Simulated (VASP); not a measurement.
# AlCo in VASP: single point with PBE

Aim: the single point of AlCo with PBE.

Everything below comes from runs of VASP 6.6.1. Logs are shortened: lines on timing, memory, paths and dates and some standing lists are left out, and cuts for length are marked.

## 1. The cell of the first run

The typed cell holds 4 atoms: a = 2.852 Å, b = 2.852 Å, c = 5.704 Å, α = 90.00°, β = 90.00°, γ = 90.00°.

## 2. Single point, PBE

POSCAR

```
AlCo
1.0
    2.8520662309      0.0000000000      0.0000000000
    0.0000000000      2.8520662309      0.0000000000
    0.0000000000      0.0000000000      5.7035013965
Al Co
2 2
Direct
    0.0000000000      0.0000000000      0.7499989142
    0.0000000000      0.0000000000      0.2500010858
    0.5000000000      0.5000000000      0.0000000000
    0.5000000000      0.5000000000      0.5000000000
```

INCAR.step1

```
SYSTEM = AlCo
  PREC = Accurate
  ENCUT = 520
  EDIFF = 1E-6
  ISMEAR = 0
  SIGMA = 0.1
  LREAL = .False.
  LASPH = .True.
  NELM = 100
  ALGO = Fast
  ISIF = 2
  LWAVE = .False.
  LCHARG = .True.
  LMAXMIX = 4
  GGA = PE
  NBANDS = 20
```

KPOINTS.step1

```
regular mesh
0
Gamma
  16 16 8
  0 0 0
```

INCAR.step2

```
SYSTEM = AlCo
  PREC = Accurate
  ENCUT = 520
  EDIFF = 1E-6
  ISMEAR = -5
  SIGMA = 0.1
  LREAL = .False.
  LASPH = .True.
  NELM = 100
  ALGO = Fast
  ISIF = 2
  LWAVE = .False.
  LCHARG = .False.
  LMAXMIX = 4
  GGA = PE
  LORBIT = 11
  NBANDS = 20
  NEDOS = 1001
  ICHARG = 11
```

KPOINTS.step2

```
regular mesh
0
Gamma
  24 24 12
  0 0 0
```

Potentials or basis: VASP PAW PBE potentials, release 64 (Al, Co).

Launch:

```sh
$ cat potpaw_PBE.64/Al/POTCAR potpaw_PBE.64/Co/POTCAR > POTCAR
$ cp INCAR.step1 INCAR
$ cp KPOINTS.step1 KPOINTS
$ mpirun -np 1 vasp_std > vasp.out
$ cp INCAR.step2 INCAR
$ cp KPOINTS.step2 KPOINTS
$ mpirun -np 1 vasp_std > vasp.out
```

OUTCAR:

```text
SYSTEM = AlCo
   PREC = Accurate
   ENCUT = 520
   EDIFF = 1E-6
   ISMEAR = -5
   LREAL = .False.
   LASPH = .True.
   NELM = 100
   ISIF = 2
   GGA = PE
   LORBIT = 11
   ICHARG = 11

 ion  position               nearest neighbor table
   1  0.000  0.000  0.750-   4 2.47   4 2.47   4 2.47   4 2.47   3 2.47   3 2.47   3 2.47   3 2.47
                             2 2.85   2 2.85
   2  0.000  0.000  0.250-   4 2.47   4 2.47   4 2.47   4 2.47   3 2.47   3 2.47   3 2.47   3 2.47
                             1 2.85   1 2.85
   3  0.500  0.500  0.000-   1 2.47   2 2.47   1 2.47   2 2.47   1 2.47   2 2.47   1 2.47   2 2.47
                             4 2.85   4 2.85
   4  0.500  0.500  0.500-   1 2.47   2 2.47   1 2.47   2 2.47   1 2.47   2 2.47   1 2.47   2 2.47
                             3 2.85   3 2.85

  LATTYP: Found a simple tetragonal cell.
 ALAT       =     2.8520662309
 C/A-ratio  =     1.9997787340

  Lattice vectors:

 A1 = (   2.8520662309,   0.0000000000,   0.0000000000)
 A2 = (   0.0000000000,   2.8520662309,   0.0000000000)
 A3 = (   0.0000000000,   0.0000000000,   5.7035013965)

Analysis of symmetry for initial positions (statically):
=====================================================================
 Subroutine PRICEL returns following result:

  LATTYP: Found a simple tetragonal cell.
 ALAT       =     2.8520662309
 C/A-ratio  =     0.9998850243

  Lattice vectors:

 A1 = (   2.8520662309,   0.0000000000,   0.0000000000)
 A2 = (   0.0000000000,   2.8520662309,   0.0000000000)
 A3 = (   0.0000000000,   0.0000000000,   2.8517383125)

   2 primitive cells build up your supercell.

 Routine SETGRP: Setting up the symmetry group for a
 simple tetragonal supercell.

 Subroutine GETGRP returns: Found 16 space group operations
 (whereof 16 operations were pure point group operations)
 out of a pool of 16 trial point group operations.

The static configuration has the point symmetry D_4h.

Analysis of symmetry for dynamics (positions and initial velocities):
=====================================================================
 Subroutine PRICEL returns following result:

  LATTYP: Found a simple tetragonal cell.
 ALAT       =     2.8520662309
 C/A-ratio  =     0.9998850243

  Lattice vectors:

 A1 = (   2.8520662309,   0.0000000000,   0.0000000000)
 A2 = (   0.0000000000,   2.8520662309,   0.0000000000)
 A3 = (   0.0000000000,   0.0000000000,   2.8517383125)

   2 primitive cells build up your supercell.

 Routine SETGRP: Setting up the symmetry group for a
 simple tetragonal supercell.

 Subroutine GETGRP returns: Found 16 space group operations
 (whereof 16 operations were pure point group operations)
 out of a pool of 16 trial point group operations.

The dynamic configuration has the point symmetry D_4h.

 Subroutine INISYM returns: Found 16 space group operations
 (whereof 16 operations are pure point group operations),
 and found     2 'primitive' translations

----------------------------------------------------------------------------------------

                                     Primitive cell

  volume of cell :      23.1968

  direct lattice vectors                    reciprocal lattice vectors
     2.852066231  0.000000000  0.000000000     0.350622994  0.000000000  0.000000000
     0.000000000  2.852066231  0.000000000     0.000000000  0.350622994  0.000000000
     0.000000000  0.000000000  2.851738313     0.000000000  0.000000000  0.350663311

  length of vectors
     2.852066231  2.852066231  2.851738313     0.350622994  0.350622994  0.350663311

  position of ions in fractional coordinates (direct lattice)
     0.000000000  0.000000000  0.500004343
     0.500000000  0.500000000  0.000004343

  ion indices of the primitive-cell ions
   primitive index   ion index
                 1           1
                 2           4

----------------------------------------------------------------------------------------

 KPOINTS: regular mesh

Automatic generation of k-mesh.
 Grid dimensions read from file:
 generate k-points for:   24   24   12

 Generating k-lattice:

  Cartesian coordinates                     Fractional coordinates (reciprocal lattice)
     0.014609291  0.000000000  0.000000000     0.041666667  0.000000000  0.000000000
     0.000000000  0.014609291  0.000000000     0.000000000  0.041666667  0.000000000
     0.000000000  0.000000000  0.014610908     0.000000000  0.000000000  0.083333333

  Length of vectors
     0.014609291  0.014609291  0.014610908

  Shift w.r.t. Gamma in fractional coordinates (k-lattice)
     0.000000000  0.000000000  0.000000000

 TETIRR: Found  10368 inequivalent tetrahedra from    41472

 Subroutine IBZKPT returns following result:
 ===========================================

 Found    637 irreducible k-points:

 Following reciprocal coordinates:
            Coordinates               Weight
  0.000000  0.000000  0.000000      1.000000
  0.041667  0.000000  0.000000      4.000000
  0.083333  0.000000  0.000000      4.000000
  0.125000  0.000000  0.000000      4.000000
  0.166667  0.000000  0.000000      4.000000
  0.208333  0.000000  0.000000      4.000000
[... 16 lines left out ...]
  0.416667  0.041667  0.000000      8.000000
  0.458333  0.041667  0.000000      8.000000
 [... further k-points ...]
   k-points           NKPTS =    637   k-points in BZ     NKDIM =    637   number of bands    NBANDS=     20
   number of dos      NEDOS =   1001   number of ions     NIONS =      4
   total plane-waves  NPLWV =  24192
   dimension x,y,z NGX =    24 NGY =   24 NGZ =   42
   dimension x,y,z NGXF=    48 NGYF=   48 NGZF=   84
   ions per type =               2   2
   NGX,Y,Z   is equivalent  to a cutoff of  13.99, 13.99, 12.24 a.u.
   NGXF,Y,Z  is equivalent  to a cutoff of  27.98, 27.98, 24.48 a.u.
 SYSTEM =  AlCo
   PREC   = accura    normal or accurate (medium, high low for compatibility)
   ISTART =      0    job   : 0-new  1-cont  2-samecut
   ICHARG =     11    charge: 1-file 2-atom 10-const
   ISPIN  =      1    spin polarized calculation?
   LNONCOLLINEAR =      F non collinear calculations
   LSORBIT =      F    spin-orbit coupling
   LASPH  =      T    aspherical Exc in radial PAW
   ENCUT  =  520.0 eV  38.22 Ry    6.18 a.u.   5.30  5.30 10.60*2*pi/ulx,y,z
   NELM   =    100;   NELMIN=  2; NELMDL=  0     # of ELM steps
   EDIFF  = 0.1E-05   stopping-criterion for ELM
   LREAL  =      F    real-space projection
   EDIFFG = 0.1E-04   stopping-criterion for IOM
   NSW    =      0    number of steps for IOM
   IBRION =     -1    ionic relax: 0-MD 1-quasi-New 2-CG
   NFREE  =      0    steps in history (QN), initial steepest desc. (CG)
   ISIF   =      2    stress and relaxation
   ISYM   =      2    0-nonsym 1-usesym 2-fastsym
   POTIM  = 0.5000    time-step for ionic-motion
   TEBEG  =    0.0;   TEEND  =   0.0 temperature during run
   PSTRESS=    0.0 pullay stress
   NELECT =      24.0000    total number of electrons
   NUPDOWN=      -1.0000    fix difference up-down
   EMIN   =  10.00;   EMAX   =-10.00  energy-range for DOS
   EFERMI =   0.00;   METHOD = LEGACY
   ISMEAR =    -5;   SIGMA  =   0.10  broadening in eV -4-tet -1-fermi 0-gaus
   EFERMI_NEDOS =   21; number of points for ismear=-14 and -15
   IALGO  =     68    algorithm
   IMIX   =      4    mixing-type and parameters
     AMIX     =   0.40;   BMIX     =  1.00
     AMIX_MAG =   1.60;   BMIX_MAG =  1.00
  volume/ion in A,a.u.               =      11.60        78.27
  Fermi-wavevector in a.u.,A,eV,Ry     =   1.314190  2.483460 23.498577  1.727097
  Thomas-Fermi vector in A             =   2.444461
   LORBIT       =     11    0 simple, 1 ext, 2 COOP (PROOUT), +10 PAW based schemes
   GGA     = PE    functional components
   LHFCALC =     F    Hartree Fock is set to
   AEXX    =    0.0000 exact exchange contribution
   IVDW    =     0    specifies the selected vdW correction
   LEPSILON=     F    determine dielectric tensor
   LRPA    =     F    only Hartree local field effects (RPA)
 non-spin polarized calculation
 RMM-DIIS sequential band-by-band and
 Fermi weights with tetrahedron method with Bloechl corrections
  energy-cutoff  :      520.00
  volume of cell :       46.39
 maximum number of plane-waves:      1294
 NGX is ok and might be reduce to    24

 number of electron      24.0000006 magnetization

 Free energy of the ion-electron system (eV)
  ---------------------------------------------------
  ext. energy  EPLUGINS =         0.00000000
  ---------------------------------------------------
  free energy    TOTEN  =       -23.97781801 eV

  energy without entropy =      -23.97781801  energy(sigma->0) =      -23.97781801

 E-fermi :  10.5535     XC(G=0): -12.2552

 val. band max:       10.6861322726   @ k =   0.5000   0.4583   0.5000
 cond. band min:      10.5349059024   @ k =   0.5000   0.2083   0.0833
 fundamental gap:     -0.1512263702
 Fermi energy:        10.5535445002

 k-point     1 :       0.0000    0.0000    0.0000
  band No.  band energies     occupation
      1      -0.5135      2.00000
      2       3.7632      2.00000
      3       3.9341      2.00000
      4       7.5964      2.00000
      5       7.5966      2.00000
      6       8.1836      2.00000
[... 12 lines left out ...]
     19      19.2726      0.00000
     20      21.1442      0.00000

 k-point     2 :       0.0417    0.0000    0.0000
  band No.  band energies     occupation
      1      -0.4806      2.00000
      2       3.7825      2.00000
      3       3.9669      2.00000
      4       7.5937      2.00000
      5       7.6058      2.00000
      6       8.1916      2.00000
[... 12 lines left out ...]
     19      19.6208      0.00000
     20      20.8402      0.00000
[... 465 lines left out ...]
      3       5.1797      2.00000
      4       6.8156      2.00000
      5       7.9167      2.00000
      6       8.1467      2.00000
[... 12 lines left out ...]
     19      20.2318      0.00000
     20      22.7252      0.00000

 k-point    24 :       0.4583    0.0417    0.0000
  band No.  band energies     occupation
      1       3.2332      2.00000
      2       4.5323      2.00000
      3       5.2829      2.00000
      4       7.2491      2.00000
      5       7.8438      2.00000
      6       8.0238      2.00000
[... 12 lines left out ...]
     19      20.8317      0.00000
     20      22.5127      0.00000

 [... further k-points ...]

------------------------ aborting loop because EDIFF is reached ----------------------------------------

  FORCE on cell =-STRESS in cart. coord.  units (eV):
  Direction    XX          YY          ZZ          XY          YZ          ZX
  --------------------------------------------------------------------------------------
  -------------------------------------------------------------------------------------
  Total       -0.4190550     -0.4190550     -0.4277776      0.0000000     -0.0000000      0.0000000
  in kB      -14.4717427    -14.4717427    -14.7729701      0.0000000     -0.0000000      0.0000000
  external PRESSURE =     -14.5721518 kB  Pullay stress =       0.0000000 kB

 VOLUME and BASIS-vectors are now :
 -----------------------------------------------------------------------------
  energy-cutoff  :      520.00
  volume of cell :       46.39
      direct lattice vectors                 reciprocal lattice vectors
     2.852066231  0.000000000  0.000000000     0.350622994  0.000000000  0.000000000
     0.000000000  2.852066231  0.000000000     0.000000000  0.350622994  0.000000000
     0.000000000  0.000000000  5.703501397     0.000000000  0.000000000  0.175330894

 POSITION                                       TOTAL-FORCE (eV/Angst)
 -----------------------------------------------------------------------------------
      0.00000      0.00000      4.27762         0.000000      0.000000     -0.000000
      0.00000      0.00000      1.42588         0.000000      0.000000     -0.000000
      1.42603      1.42603      0.00000         0.000000     -0.000000      0.000000
      1.42603      1.42603      2.85175         0.000000     -0.000000     -0.000000
 -----------------------------------------------------------------------------------
    total drift:                                0.000000     -0.000000     -0.000000

  FREE ENERGIE OF THE ION-ELECTRON SYSTEM (eV)
  ---------------------------------------------------
  free  energy   TOTEN  =       -23.9778180146 eV

  energy  without entropy=      -23.9778180146  energy(sigma->0) =      -23.97781801

 total charge

# of ion       s       p       d       tot
------------------------------------------
    1        0.394   0.427   0.000   0.821
    2        0.394   0.427   0.000   0.821
    3        0.433   0.507   7.504   8.443
    4        0.433   0.507   7.504   8.443
--------------------------------------------------
tot          1.654   1.868  15.007  18.530
```

It took 8.9 min on 1 thread of Intel Xeon Platinum 8259CL at 2.50GHz (Skylake/Cascade Lake), shared host; peak memory 0.61 GiB.

Results:

* Valence electrons inside the program's atomic spheres: Al 0.82; Co 8.44

Caveat: the run has no spin polarisation; tetrahedron occupations give inexact forces and stress in metals.
